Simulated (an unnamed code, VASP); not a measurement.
One calculation of BaTiO3, two programs

```
Ba Ti O
1.0
     2.88692    1.70974    2.38463
    -2.76841    1.62491    2.29980
    -0.01421   -3.23034    2.26875
Ba Ti O
1 1 3
Direct
  0.00000 0.00000 0.00000
  0.51400 0.51400 0.51400
  0.49160 0.49160 0.98150
  0.49160 0.98150 0.49160
  0.98150 0.49160 0.49160
```

Change from the starting cell: equal xy, yz and zx shear strains of +3 %.

Alike in both runs: task single point; functional PBE; k mesh 9 × 9 × 9; occupations fermi-dirac, width 0.05 eV; no spin polarisation.

```csv
,VASP,unnamed code
version,VASP 6.6.1,unnamed code
potentials or method,"VASP PAW PBE potentials, release 64 (Ba_sv, Ti_sv, O), cutoff 520 eV","all-electron LAPW, scalar-relativistic"
```

|  | VASP | unnamed code | unnamed code less VASP |
| --- | --- | --- | --- |
| gap on the k mesh at the Fermi level (eV) | 2.32 | 2.37 | +0.042 |
| pressure (GPa) | 7.4 | 5.5 | -1.83 |
| traceless stress, the component that is largest in VASP (GPa) | -3.16 | -3.05 | +0.111 |
| rms of the force components (eV/Å) | 0.209 | 0.191 | -0.0182 |

Atom by atom the forces differ by 0.031 eV/Å (rms over components). The unnamed code ran all-electron here, and VASP with PAW potentials.

Neither program's run includes spin-orbit coupling.

Run times:

- unnamed code: 12 min of wall time on 2 threads of an Arm Neoverse V1, started by `dft run input.yaml --threads 2 --pin off --max-ram 6144MiB --backend cpu --events-out ev --progress --plain --runs-dir out`.

Each time is that of a single run on a shared host, so it is rough. A run may also have computed things that aren't shown. The unnamed code was a development build. These times show the scale of the cost.
